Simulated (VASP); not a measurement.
A run of VASP 6.6.1:

Contents of INCAR:

```
ALGO = Normal ; EDIFF = 1E-6
ENCUT = 820 ; GGA = PS
GGA_COMPAT = F ; ISIF = 2
ISMEAR = -1 ; LASPH = T
LCHARG = F ; LREAL = F
LWAVE = F ; NBANDS = 40
NELM = 120 ; PREC = Accurate
SIGMA = 0.05
```

File KPOINTS:

```
k-points
0
Gamma
  10 10 6
```

The input POSCAR:

```
CuO2
1.0
    1.4666675301     -4.9239185584      0.0000000000
    1.4666675301      4.9239185584      0.0000000000
    0.0000000000      0.0000000000      3.7396404736
Cu O
2 4
Direct
    0.1563878883      0.8436121117      0.7500000000
    0.8436121117      0.1563878883      0.2500000000
    0.7936070139      0.2063929861      0.7500000000
    0.2063929861      0.7936070139      0.2500000000
    0.5279426576      0.4720573424      0.7500000000
    0.4720573424      0.5279426576      0.2500000000
```

Potentials or basis: VASP PAW PBE potentials, release 64 (Cu_sv_GW, O).

Command:

```console
$ cat potpaw_PBE.64/Cu_sv_GW/POTCAR potpaw_PBE.64/O/POTCAR > POTCAR
$ mpirun -np 1 vasp_std > vasp.out
```

Hardware: 1 thread of Intel(R) Xeon(R) Platinum 8375C CPU @ 2.90GHz (Ice Lake), on a shared host.

Q: Estimate the wall time of this run.

A: It took 17 min on 1 thread of Intel(R) Xeon(R) Platinum 8375C CPU @ 2.90GHz (Ice Lake), on a shared host, peak memory 0.62 GiB. Counts: scf iterations 16, k points 124.
